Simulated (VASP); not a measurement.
**O: single point with LDA**

O:

```xyz
2
Lattice="0.0000 1.5803 3.8973 1.5701 0.0000 3.8973 1.5701 1.5803 0.0000" Properties=species:S:1:pos:R:3 pbc="T T T"
O     1.5701    1.5803    0.6302
O     1.5701    1.5803    7.1644
```

- Program: VASP 6.6.1
- Task: single point
- Functional: LDA
- Potentials or basis: VASP PAW LDA potentials, release 64 (O)
- Cutoff: 520 eV
- k mesh: 22 × 22 × 22
- Occupations: gaussian, width 0.15 eV
- Spin: no spin polarisation
- Dipole correction: no
- Further INCAR settings: ALGO = Normal; EDIFF = 1e-06; NBANDS = 13

| Item | Value |
| --- | --- |
| Pressure | -5.8 GPa |
| Largest force | 2.912 eV/Å |
| Band gap on the k mesh | zero (bands 6 and 7 overlap by 3.48 eV) |

Forces on the atoms (eV/Å):
```
O    0.000  0.000 -2.912
O    0.000  0.000  2.912
```

Stress tensor (GPa, compression positive):
```
  7.27   0.00   0.00
  0.00   7.27   0.00
  0.00   0.00 -32.02
```

Levels at points of the mesh, in eV from the Fermi level:
| k point | band 2 | band 3 | band 4 | band 5 | band 6 | band 7 | band 8 | band 9 | band 10 | band 11 |
| --- | --- | --- | --- | --- | --- | --- | --- | --- | --- | --- |
| (0.00, 0.00, 0.00) | -15.02 | -8.79 | -3.66 | -3.64 | 1.87 | 1.89 | 8.95 | 11.13 | 12.92 | 19.89 |
| (0.50, 0.00, 0.00) | -13.59 | -9.55 | -6.75 | -3.06 | -2.74 | 2.38 | 8.30 | 15.29 | 15.77 | 19.43 |
| (0.50, 0.50, 0.00) | -15.69 | -7.30 | -3.71 | -3.68 | 1.97 | 1.99 | 5.27 | 12.14 | 13.94 | 21.03 |
| (0.50, 0.00, 0.50) | -12.07 | -8.10 | -7.92 | -5.67 | -1.66 | -1.35 | 9.38 | 11.29 | 17.91 | 18.61 |
| (0.00, 0.50, 0.50) | -12.07 | -8.04 | -7.97 | -5.66 | -1.71 | -1.31 | 9.36 | 11.29 | 17.89 | 18.78 |

Run time: 120 s on 1 thread of Intel(R) Xeon(R) 6975P-C (Granite Rapids), with other jobs on the host, peak memory 0.37 GiB.

Caveat: spin is off for a triplet molecule; the stress differs along the axes, from -32 to 7 GPa; forces of over 1 eV/Å act on the atoms, so gaps and moduli don't describe the material at rest.
